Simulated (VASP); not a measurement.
# PaTe (Pm-3m) in VASP: further runs

The runs below take PaTe through single point, with PBE+U.

Program: VASP 6.6.1. These are calculated values, not measurements. Logs are shortened: lines on timing, memory, paths and dates and some standing lists are left out, and cuts for length are marked.

### Step 1. The cell of the first run

The structure is cubic, space group Pm-3m (No. 221). Conventional cell: a = 3.847 Å, b = 3.847 Å, c = 3.847 Å, α = 90.00°, β = 90.00°, γ = 90.00°. Within 4.4 Å of Pa (site symmetry m-3m) lie 8 Te at 3.33 Å and 6 Pa at 3.85 Å. Te (site symmetry m-3m) has 8 Pa at 3.33 Å and 6 Te at 3.85 Å within 4.4 Å.

### Step 2. Single point, PBE+U, collinear spin

File INCAR:

```
SYSTEM = PaTe
ALGO     = Normal         ! electronic algorithm
EDIFF    = 1E-6           ! SCF threshold, eV
ENCUT    = 520            ! plane-wave cutoff, eV
GGA      = PE             ! functional
ISIF     = 2              ! what is computed and relaxed
ISMEAR   = 0              ! smearing method
ISPIN    = 2              ! spin polarisation
LASPH    = .True.         ! aspherical terms in the spheres
LCHARG   = .True.         ! write CHGCAR
LDAU     = .True.         ! DFT+U
LDAUJ    = 0 0          
LDAUL    = 3 -1           ! shell
LDAUPRINT= 1            
LDAUTYPE = 2            
LDAUU    = 3 0            ! U, eV
LELF     = .True.         ! ELF
LMAXMIX  = 6              ! l up to which the mixer works
LORBIT   = 11             ! projections on sites
LREAL    = .False.        ! projectors in reciprocal space
LVHAR    = .True.       
LWAVE    = .False.        ! write WAVECAR
MAGMOM   = 2 0            ! initial moments
NBANDS   = 20             ! bands
NELM     = 150            ! most SCF steps
PREC     = Accurate       ! precision mode
SIGMA    = 0.05           ! smearing width, eV
```

File KPOINTS:

```
k-points
0
Gamma
  8 8 8
  0 0 0
```

File POSCAR:

```
PaTe
1.0
    3.8471644306      0.0000000000      0.0000000000
    0.0000000000      3.8471644306      0.0000000000
    0.0000000000      0.0000000000      3.8471644306
Pa Te
1 1
Direct
    0.0000000000      0.0000000000      0.0000000000
    0.5000000000      0.5000000000      0.5000000000
```

Potentials or basis: VASP PAW PBE potentials, release 64 (Pa, Te).

Launch:

```console
> cat potpaw_PBE.64/Pa/POTCAR potpaw_PBE.64/Te/POTCAR > POTCAR
> mpirun -np 1 vasp_std > vasp.out
```

OUTCAR:

```text
SYSTEM = PaTe
   EDIFF = 1E-6
   ENCUT = 520
   GGA = PE
   ISIF = 2
   ISMEAR = 0
   ISPIN = 2
   LASPH = .True.
   LORBIT = 11
   LREAL = .False.
   NELM = 150
   PREC = Accurate

 ion  position               nearest neighbor table
   1  0.000  0.000  0.000-   2 3.33   2 3.33   2 3.33   2 3.33   2 3.33   2 3.33   2 3.33   2 3.33

   2  0.500  0.500  0.500-   1 3.33   1 3.33   1 3.33   1 3.33   1 3.33   1 3.33   1 3.33   1 3.33

  LATTYP: Found a simple cubic cell.
 ALAT       =     3.8471644306

  Lattice vectors:

 A1 = (   3.8471644306,   0.0000000000,   0.0000000000)
 A2 = (   0.0000000000,   3.8471644306,   0.0000000000)
 A3 = (   0.0000000000,   0.0000000000,   3.8471644306)

Analysis of symmetry for initial positions (statically):
=====================================================================
 Subroutine PRICEL returns:
 Original cell was already a primitive cell.

 Routine SETGRP: Setting up the symmetry group for a
 simple cubic supercell.

 Subroutine GETGRP returns: Found 48 space group operations
 (whereof 48 operations were pure point group operations)
 out of a pool of 48 trial point group operations.

The static configuration has the point symmetry O_h .

Analysis of symmetry for dynamics (positions and initial velocities):
=====================================================================
 Subroutine PRICEL returns:
 Original cell was already a primitive cell.

 Routine SETGRP: Setting up the symmetry group for a
 simple cubic supercell.

 Subroutine GETGRP returns: Found 48 space group operations
 (whereof 48 operations were pure point group operations)
 out of a pool of 48 trial point group operations.

The dynamic configuration has the point symmetry O_h .

Analysis of structural, dynamic, and magnetic symmetry:
=====================================================================
 Subroutine PRICEL returns:
 Original cell was already a primitive cell.

 Routine SETGRP: Setting up the symmetry group for a
 simple cubic supercell.

 Subroutine GETGRP returns: Found 48 space group operations
 (whereof 48 operations were pure point group operations)
 out of a pool of 48 trial point group operations.

The overall configuration has the point symmetry O_h .

 Subroutine INISYM returns: Found 48 space group operations
 (whereof 48 operations are pure point group operations),
 and found     1 'primitive' translations

----------------------------------------------------------------------------------------

                                     Primitive cell

  volume of cell :      56.9406

  direct lattice vectors                    reciprocal lattice vectors
     3.847164431  0.000000000  0.000000000     0.259931702  0.000000000  0.000000000
[... 111 lines left out ...]
 LDA+U is selected, type is set to LDAUTYPE =  2
   angular momentum for each species LDAUL =     3   -1
   U (eV)           for each species LDAUU =   3.0  0.0
   J (eV)           for each species LDAUJ =   0.0  0.0
   GGA     = PE    functional components
   LHFCALC =     F    Hartree Fock is set to
   AEXX    =    0.0000 exact exchange contribution
   IVDW    =     0    specifies the selected vdW correction
   LEPSILON=     F    determine dielectric tensor
   LRPA    =     F    only Hartree local field effects (RPA)
 spin polarized calculation
 Gauss-broadening in eV      SIGMA  =   0.05
  energy-cutoff  :      520.00
  volume of cell :       56.94
 maximum number of plane-waves:      1568
 NGX is ok and might be reduce to    30
   NGX = 15   NGY = 15   NGZ = 15

atom =   1  type =  1  l = 3

 onsite density matrix

spin component  1

  0.2207 -0.0000  0.1619 -0.0000 -0.0000  0.0000 -0.0000
 -0.0000  0.0523  0.0000  0.0000 -0.0000 -0.0000  0.0000
  0.1619  0.0000  0.1371 -0.0000 -0.0000 -0.0000 -0.0000
 -0.0000  0.0000 -0.0000  0.3461  0.0000 -0.0000  0.0000
 -0.0000 -0.0000 -0.0000  0.0000  0.1371 -0.0000 -0.1619
  0.0000 -0.0000 -0.0000 -0.0000 -0.0000  0.0117  0.0000
 -0.0000  0.0000 -0.0000  0.0000 -0.1619  0.0000  0.2207

spin component  2

  0.0116  0.0000  0.0035  0.0000  0.0000 -0.0000 -0.0000
  0.0000  0.0366 -0.0000  0.0000 -0.0000 -0.0000  0.0000
  0.0035 -0.0000  0.0098 -0.0000 -0.0000 -0.0000 -0.0000
  0.0000  0.0000 -0.0000  0.0143  0.0000  0.0000 -0.0000
  0.0000 -0.0000 -0.0000  0.0000  0.0098 -0.0000 -0.0035
 -0.0000 -0.0000 -0.0000  0.0000 -0.0000  0.0070  0.0000
 -0.0000  0.0000 -0.0000 -0.0000 -0.0035  0.0000  0.0116

 occupancies and eigenvectors

  o =  0.0070  v =  0.0000  0.0000  0.0000  0.0000  0.0000  0.0000  0.0000  0.0042  0.0000 -0.0054  0.0000  0.0101 -0.9999  0.0078      0.0000  0.0000  0.0000  0.0000  0.0000  0.0000  0.0000  0.0000  0.0000  0.0000  0.0000  0.0000  0.0000  0.0000
  o =  0.0070  v =  0.0000  0.0000  0.0000  0.0000  0.0000  0.0000  0.0000  0.0068 -0.0000 -0.0087 -0.0000 -0.7905 -0.0127 -0.6123      0.0000  0.0000  0.0000  0.0000  0.0000  0.0000  0.0000  0.0000  0.0000  0.0000  0.0000  0.0000  0.0000  0.0000
  o =  0.0070  v =  0.0000  0.0000  0.0000  0.0000  0.0000  0.0000  0.0000 -0.6123  0.0000  0.7905  0.0000 -0.0087 -0.0070 -0.0067      0.0000  0.0000  0.0000  0.0000  0.0000  0.0000  0.0000  0.0000  0.0000  0.0000  0.0000  0.0000  0.0000  0.0000
  o =  0.0117  v =  0.0000 -0.0000 -0.0000  0.0000  0.7530 -0.3046  0.5833  0.0000  0.0000  0.0000  0.0000  0.0000  0.0000  0.0000      0.0000  0.0000  0.0000  0.0000  0.0000  0.0000  0.0000  0.0000  0.0000  0.0000  0.0000  0.0000  0.0000  0.0000
  o =  0.0117  v =  0.6124  0.0000 -0.7906  0.0000  0.0000 -0.0000  0.0000  0.0000  0.0000  0.0000  0.0000  0.0000  0.0000  0.0000      0.0000  0.0000  0.0000  0.0000  0.0000  0.0000  0.0000  0.0000  0.0000  0.0000  0.0000  0.0000  0.0000  0.0000
  o =  0.0117  v =  0.0000  0.0000  0.0000 -0.0000 -0.2408 -0.9525 -0.1865  0.0000  0.0000  0.0000  0.0000  0.0000  0.0000  0.0000      0.0000  0.0000  0.0000  0.0000  0.0000  0.0000  0.0000  0.0000  0.0000  0.0000  0.0000  0.0000  0.0000  0.0000
  o =  0.0143  v =  0.0000  0.0000  0.0000  0.0000  0.0000  0.0000  0.0000  0.7906 -0.0000  0.6124  0.0005 -0.0009 -0.0000  0.0011      0.0000  0.0000  0.0000  0.0000  0.0000  0.0000  0.0000  0.0000  0.0000  0.0000  0.0000  0.0000  0.0000  0.0000
  o =  0.0143  v =  0.0000  0.0000  0.0000  0.0000  0.0000  0.0000  0.0000  0.0011  0.0000  0.0009  0.0261  0.6122  0.0000 -0.7903      0.0000  0.0000  0.0000  0.0000  0.0000  0.0000  0.0000  0.0000  0.0000  0.0000  0.0000  0.0000  0.0000  0.0000
  o =  0.0143  v =  0.0000  0.0000  0.0000  0.0000  0.0000  0.0000  0.0000 -0.0004 -0.0000 -0.0003  0.9997 -0.0160  0.0000  0.0206      0.0000  0.0000  0.0000  0.0000  0.0000  0.0000  0.0000  0.0000  0.0000  0.0000  0.0000  0.0000  0.0000  0.0000
  o =  0.0366  v =  0.0000  0.0000  0.0000  0.0000  0.0000  0.0000  0.0000 -0.0000 -1.0000 -0.0000 -0.0000  0.0000 -0.0000 -0.0000      0.0000  0.0000  0.0000  0.0000  0.0000  0.0000  0.0000  0.0000  0.0000  0.0000  0.0000  0.0000  0.0000  0.0000
  o =  0.0523  v =  0.0000  1.0000  0.0000 -0.0000  0.0000  0.0000  0.0000  0.0000  0.0000  0.0000  0.0000  0.0000  0.0000  0.0000      0.0000  0.0000  0.0000  0.0000  0.0000  0.0000  0.0000  0.0000  0.0000  0.0000  0.0000  0.0000  0.0000  0.0000
  o =  0.3461  v =  0.0000 -0.0000 -0.0000 -0.9989  0.0292  0.0000 -0.0377  0.0000  0.0000  0.0000  0.0000  0.0000  0.0000  0.0000      0.0000  0.0000  0.0000  0.0000  0.0000  0.0000  0.0000  0.0000  0.0000  0.0000  0.0000  0.0000  0.0000  0.0000
  o =  0.3461  v = -0.7906  0.0000 -0.6124  0.0000  0.0000 -0.0000  0.0000  0.0000  0.0000  0.0000  0.0000  0.0000  0.0000  0.0000      0.0000  0.0000  0.0000  0.0000  0.0000  0.0000  0.0000  0.0000  0.0000  0.0000  0.0000  0.0000  0.0000  0.0000
  o =  0.3461  v =  0.0000 -0.0000  0.0000 -0.0477 -0.6117  0.0000  0.7897  0.0000  0.0000  0.0000  0.0000  0.0000  0.0000  0.0000      0.0000  0.0000  0.0000  0.0000  0.0000  0.0000  0.0000  0.0000  0.0000  0.0000  0.0000  0.0000  0.0000  0.0000

 number of electron      18.9999999 magnetization       1.4044487

 Free energy of the ion-electron system (eV)
  ---------------------------------------------------
  ext. energy  EPLUGINS =         0.00000000
  ---------------------------------------------------
  free energy    TOTEN  =       -12.27565049 eV

  energy without entropy =      -12.26799247  energy(sigma->0) =      -12.27182148

 E-fermi :  10.3507     XC(G=0): -10.7866

 val. band max:       10.3473388633   @ k =   0.5000   0.2500   0.1250
 cond. band min:      10.3535791930   @ k =   0.3750   0.3750   0.2500
 fundamental gap:      0.0062403297
 Fermi energy:        10.3507207353

 spin component 1

 k-point     1 :       0.0000    0.0000    0.0000
  band No.  band energies     occupation
      1     -32.8307      1.00000
      2      -8.9096      1.00000
      3      -8.9096      1.00000
      4      -8.9096      1.00000
      5      -2.6291      1.00000
      6       8.1890      1.00000
[... 1097 lines left out ...]
     19      14.2981      0.00000
     20      15.7155      0.00000

 [... further k-points ...]
[... 5 lines left out ...]
  --------------------------------------------------------------------------------------
  -------------------------------------------------------------------------------------
  Total       -1.6593896     -1.6593896     -1.6593896     -0.0000000      0.0000000     -0.0000000
  in kB      -46.6913789    -46.6913789    -46.6913789     -0.0000000      0.0000000     -0.0000000
  external PRESSURE =     -46.6913789 kB  Pullay stress =       0.0000000 kB

 VOLUME and BASIS-vectors are now :
 -----------------------------------------------------------------------------
  energy-cutoff  :      520.00
  volume of cell :       56.94
      direct lattice vectors                 reciprocal lattice vectors
     3.847164431  0.000000000  0.000000000     0.259931702  0.000000000  0.000000000
     0.000000000  3.847164431  0.000000000     0.000000000  0.259931702  0.000000000
     0.000000000  0.000000000  3.847164431     0.000000000  0.000000000  0.259931702

 POSITION                                       TOTAL-FORCE (eV/Angst)
 -----------------------------------------------------------------------------------
      0.00000      0.00000      0.00000         0.000000      0.000000      0.000000
      1.92358      1.92358      1.92358         0.000000      0.000000      0.000000
 -----------------------------------------------------------------------------------
    total drift:                                0.000000     -0.000000     -0.000000

  FREE ENERGIE OF THE ION-ELECTRON SYSTEM (eV)
  ---------------------------------------------------
  free  energy   TOTEN  =       -12.2756504868 eV

  energy  without entropy=      -12.2679924734  energy(sigma->0) =      -12.27182148

 total charge

# of ion       s       p       d       f       tot
--------------------------------------------------
    1        2.140   5.825   1.225   1.218  10.409
    2        1.338   2.043   0.051   0.000   3.432
--------------------------------------------------
tot          3.478   7.869   1.276   1.218  13.841

 magnetization (x)

# of ion       s       p       d       f       tot
--------------------------------------------------
    1        0.034   0.030   0.122   1.021   1.207
    2       -0.004  -0.044   0.007   0.000  -0.040
--------------------------------------------------
tot          0.030  -0.013   0.128   1.021   1.166
```

Run time: 86 s. Hardware: 1 thread of Intel Xeon Platinum 8259CL at 2.50GHz (Skylake/Cascade Lake), shared host; peak memory 0.24 GiB.

What came out:

* Free energy: -12.2757 eV
* Pressure: -4.7 GPa
* Net moment: 1.40 μB per cell
* Site moments: Pa +1.21; Te -0.04 μB
* Valence electrons inside the program's atomic spheres: Pa 10.41; Te 3.43

Eigenvalues of the final occupation matrices:
| site | spin | trace | eigenvalues |
| --- | --- | --- | --- |
| site 1 f | 1 | 1.13 | 0.01 0.01 0.01 0.05 0.35 0.35 0.35 |
| site 1 f | 2 | 0.10 | 0.01 0.01 0.01 0.01 0.01 0.01 0.04 |

Caveat: the cell stands under tension; spin-orbit coupling is left out, which moves the levels of the heavy elements; the U is typed as a test and isn't derived for this compound.

### Step 3. Single point, PBE+U, collinear spin (28.58 Å³/atom)

This run uses another cell than the first one, of 28.58 Å³/atom.

File INCAR:

```
  ALGO = Normal
  EDIFF = 1E-6
  ENCUT = 520
  GGA = PE
  ISIF = 2
  ISMEAR = 0
  ISPIN = 2
  LASPH = True
  LCHARG = False
  LDAU = True
  LDAUJ = 0 0
  LDAUL = 3 -1
  LDAUPRINT = 1
  LDAUTYPE = 2
  LDAUU = 3 0
  LMAXMIX = 6
  LORBIT = 11
  LREAL = False
  LWAVE = False
  MAGMOM = 1.69 -0.04
  NBANDS = 20
  NELM = 150
  PREC = Accurate
  SIGMA = 0.05
```

File KPOINTS:

```
k-points
0
Gamma
  8 8 8
```

File POSCAR:

```
PaTe
1.0
    3.8522871589      0.0000000000      0.0000000000
    0.0000000000      3.8522871589      0.0000000000
    0.0000000000      0.0000000000      3.8522871589
Pa Te
1 1
Direct
    0.0000000000      0.0000000000      0.0000000000
    0.5000000000      0.5000000000      0.5000000000
```

Potentials or basis: VASP PAW PBE potentials, release 64 (Pa, Te).

Launch:

```console
> cat potpaw_PBE.64/Pa/POTCAR potpaw_PBE.64/Te/POTCAR > POTCAR
> mpirun -np 1 vasp_std > vasp.out
```

OUTCAR:

```text
EDIFF = 1E-6
   ENCUT = 520
   GGA = PE
   ISIF = 2
   ISMEAR = 0
   ISPIN = 2
   LASPH = True
   LORBIT = 11
   LREAL = False
   NELM = 150
   PREC = Accurate

 ion  position               nearest neighbor table
   1  0.000  0.000  0.000-   2 3.34   2 3.34   2 3.34   2 3.34   2 3.34   2 3.34   2 3.34   2 3.34

   2  0.500  0.500  0.500-   1 3.34   1 3.34   1 3.34   1 3.34   1 3.34   1 3.34   1 3.34   1 3.34

  LATTYP: Found a simple cubic cell.
 ALAT       =     3.8522871589

  Lattice vectors:

[... 1366 lines left out ...]

 VOLUME and BASIS-vectors are now :
 -----------------------------------------------------------------------------
  energy-cutoff  :      520.00
  volume of cell :       57.17
      direct lattice vectors                 reciprocal lattice vectors
     3.852287159  0.000000000  0.000000000     0.259586048  0.000000000  0.000000000
     0.000000000  3.852287159  0.000000000     0.000000000  0.259586048  0.000000000
     0.000000000  0.000000000  3.852287159     0.000000000  0.000000000  0.259586048

 POSITION                                       TOTAL-FORCE (eV/Angst)
 -----------------------------------------------------------------------------------
      0.00000      0.00000      0.00000         0.000000      0.000000      0.000000
      1.92614      1.92614      1.92614         0.000000      0.000000      0.000000
 -----------------------------------------------------------------------------------
    total drift:                                0.000000     -0.000000     -0.000000

  FREE ENERGIE OF THE ION-ELECTRON SYSTEM (eV)
  ---------------------------------------------------
  free  energy   TOTEN  =       -12.2688629811 eV

  energy  without entropy=      -12.2608018898  energy(sigma->0) =      -12.26483244

 total charge

# of ion       s       p       d       f       tot
--------------------------------------------------
    1        2.139   5.824   1.217   1.225  10.405
    2        1.339   2.042   0.050   0.000   3.430
--------------------------------------------------
tot          3.478   7.866   1.267   1.225  13.835

 magnetization (x)

# of ion       s       p       d       f       tot
--------------------------------------------------
    1        0.034   0.031   0.126   1.030   1.221
    2       -0.004  -0.044   0.007   0.000  -0.041
--------------------------------------------------
tot          0.030  -0.013   0.133   1.030   1.180
```

OSZICAR:

```text
N       E                     dE             d eps       ncg     rms          rms(c)
DAV:   1     0.155584788218E+03    0.15558E+03   -0.71681E+03  2800   0.879E+02
DAV:   2     0.689025102292E+01   -0.14869E+03   -0.13909E+03  2972   0.214E+02
DAV:   3    -0.105829273284E+02   -0.17473E+02   -0.16781E+02  3408   0.784E+01
DAV:   4    -0.120557427438E+02   -0.14728E+01   -0.14628E+01  4904   0.216E+01
DAV:   5    -0.120700303005E+02   -0.14288E-01   -0.14264E-01  3524   0.187E+00    0.259E+01
DAV:   6    -0.121435157303E+02   -0.73485E-01   -0.64273E-01  3904   0.434E+00    0.158E+01
DAV:   7    -0.121997469864E+02   -0.56231E-01   -0.89254E-01  4220   0.495E+00    0.420E+00
DAV:   8    -0.122567441190E+02   -0.56997E-01   -0.16027E-01  3884   0.249E+00    0.132E+00
DAV:   9    -0.122660617777E+02   -0.93177E-02   -0.12482E-02  4340   0.737E-01    0.428E-01
DAV:  10    -0.122676944062E+02   -0.16326E-02   -0.11099E-02  4400   0.502E-01    0.300E-01
DAV:  11    -0.122685672104E+02   -0.87280E-03   -0.25260E-03  4052   0.361E-01    0.166E-01
DAV:  12    -0.122687956950E+02   -0.22848E-03   -0.14274E-03  4336   0.242E-01    0.834E-02
DAV:  13    -0.122688434692E+02   -0.47774E-04   -0.96342E-05  4264   0.507E-02    0.457E-02
DAV:  14    -0.122688632420E+02   -0.19773E-04   -0.39153E-05  4356   0.228E-02    0.302E-02
DAV:  15    -0.122688621438E+02    0.10983E-05   -0.41936E-05  3988   0.392E-02    0.704E-03
DAV:  16    -0.122688629811E+02   -0.83728E-06   -0.23264E-06  3524   0.866E-03
   1 F= -.12268863E+02 E0= -.12264832E+02  d E =-.806109E-02  mag=     1.4270
```

It took 87 s on 1 thread of Intel Xeon Platinum 8259CL at 2.50GHz (Skylake/Cascade Lake), shared host; peak memory 0.24 GiB.

Results:

```yaml
Free_energy: -12.2689 eV
Pressure: -4.8 GPa
Net_moment: 1.42 μB per cell
Site_moments: Pa +1.22; Te -0.04 μB
Valence_electrons_inside_the_program's_atomic_spheres: Pa 10.40; Te 3.43
```

Eigenvalues of the final occupation matrices:
| site | spin | trace | eigenvalues |
| --- | --- | --- | --- |
| site 1 f | 1 | 1.13 | 0.01 0.01 0.01 0.05 0.35 0.35 0.35 |
| site 1 f | 2 | 0.10 | 0.01 0.01 0.01 0.01 0.01 0.01 0.04 |

Caveat: the cell stands under tension; spin-orbit coupling is left out, which moves the levels of the heavy elements; the U is typed as a test and isn't derived for this compound.

(Part 1 of 2 ends here.)
